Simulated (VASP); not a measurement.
Set up this calculation in VASP 6.6.1, as the native input.

```
Task                   : single point
Functional             : PBE
Potentials or basis    : VASP PAW PBE potentials, release 64 (Ga_d, Sn_d, Se)
Cutoff                 : 500 eV
k mesh                 : 4 × 4 × 3
Occupations            : gaussian, width 0.15 eV
Spin                   : no spin polarisation
Dipole correction      : no
Further INCAR settings : ALGO = Normal; EDIFF = 1e-06; NBANDS = 31
```

The structure of Ga2SnSe lies in POSCAR:

```
Ga2SnSe
1.0
    4.0327656444      0.0000000000      0.0000000000
    0.0000000000      4.0327656444      0.0000000000
    0.0000000000      0.0000000000      5.7640890522
Ga Sn Se
2 1 1
Direct
    0.0000000000      0.0000000000      0.7634395811
    0.0000000000      0.0000000000      0.2365604189
    0.5000000000      0.5000000000      0.5000000000
    0.5000000000      0.5000000000      0.0000000000
```

The cell was generated, and may not be a known phase.

The input as run:

INCAR

```
SYSTEM = Ga2SnSe
ALGO     = Normal         ! electronic algorithm
EDIFF    = 1E-6           ! SCF threshold, eV
ENCUT    = 500            ! plane-wave cutoff, eV
GGA      = PE             ! functional
GGA_COMPAT= .FALSE.      
ISIF     = 2              ! what is computed and relaxed
ISMEAR   = 0              ! smearing method
LASPH    = .TRUE.         ! aspherical terms in the spheres
LCHARG   = .FALSE.        ! write CHGCAR
LREAL    = .FALSE.        ! projectors in reciprocal space
LWAVE    = .FALSE.        ! write WAVECAR
NBANDS   = 31             ! bands
NELM     = 120            ! most SCF steps
PREC     = Accurate       ! precision mode
SIGMA    = 0.15           ! smearing width, eV
```

KPOINTS

```
k-points
0
G
  4 4 3
  0 0 0
```

Potentials or basis: VASP PAW PBE potentials, release 64 (Ga_d, Sn_d, Se).

Command:

```console
$ cat potpaw_PBE.64/Ga_d/POTCAR potpaw_PBE.64/Sn_d/POTCAR potpaw_PBE.64/Se/POTCAR > POTCAR
$ mpirun -np 1 vasp_std > vasp.out
```

It gave:

```
Pressure               : 0.1 GPa
Largest force          : 0.004 eV/Å
Band gap on the k mesh : zero (bands 23 and 24 overlap by 2.54 eV)
```

Caveat: the k points lie up to 0.39 Å⁻¹ apart, too coarse for converged energies and pressures of a metal; spin-orbit coupling is left out, which moves the levels of the heavy elements.

Run time: 68 s on 1 thread of Intel Xeon 8481C (shared host), peak memory 0.2 GiB.
